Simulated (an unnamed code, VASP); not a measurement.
# One calculation of Pd3PtS8, two programs

```
Pd Pt S
1.0
     7.12253    0.00000    0.00000
    -3.56127    6.16829    0.00000
     0.00000    0.00000    6.41348
Pd Pt S
3 1 8
Direct
  0.50000 0.50000 0.00000
  0.50000 0.00000 0.00000
  0.00000 0.50000 0.00000
  0.00000 0.00000 0.00000
  0.83369 0.66738 0.80721
  0.83369 0.16631 0.80721
  0.33333 0.66667 0.80717
  0.33262 0.16631 0.80721
  0.66738 0.83369 0.19279
  0.66667 0.33333 0.19283
  0.16631 0.83369 0.19279
  0.16631 0.33262 0.19279
```

Alike in both runs: functional PBE; k mesh 6 × 6 × 4; occupations gaussian, width 0.02 eV; no spin polarisation.

The unnamed code relaxed the structure, and its values are those at the end. VASP's run is a single point on that final structure, the one shown.

|  | VASP | unnamed code |
| --- | --- | --- |
| version | VASP 6.6.1 | unnamed code |
| potentials or method | VASP PAW PBE potentials, release 64 (Pd, Pt, S) | scalar-relativistic, plane waves, PAW |
| plane-wave cutoff (eV) | 500 | 420 |
| valence electrons in the cell | 88 | 120 |

|  | VASP | unnamed code | unnamed code less VASP |
| --- | --- | --- | --- |
| gap on the k mesh at the Fermi level (eV) | 0.97 | 0.97 | 0.000 |
| least direct gap on the mesh (eV) | 1.09 | 1.09 | -0.002 |
| pressure (GPa) | -0.3 | 0.0 | +0.28 |
| rms of the force components (eV/Å) | 0.014 | 0.000 | -0.0139 |

The functional is the same, so the differences come from potentials, cutoffs and numerics. VASP's potentials hold 88 valence electrons a cell and the unnamed code's 120, so a difference there can come from the potentials and not from the codes.

Neither program's run includes spin-orbit coupling.

Run times:

- unnamed code: 55 s of wall time on 1 thread of an Intel Xeon Platinum 8488C (Sapphire Rapids), started by `dft run input.yaml --threads 1 --pin off --max-ram 2560MiB --backend cpu --events-out ev --progress --plain --runs-dir out`.

Each run was timed once on a shared host, so it is rough. The unnamed code's time covers its whole relaxation, of 2 steps. The unnamed code was a development build.
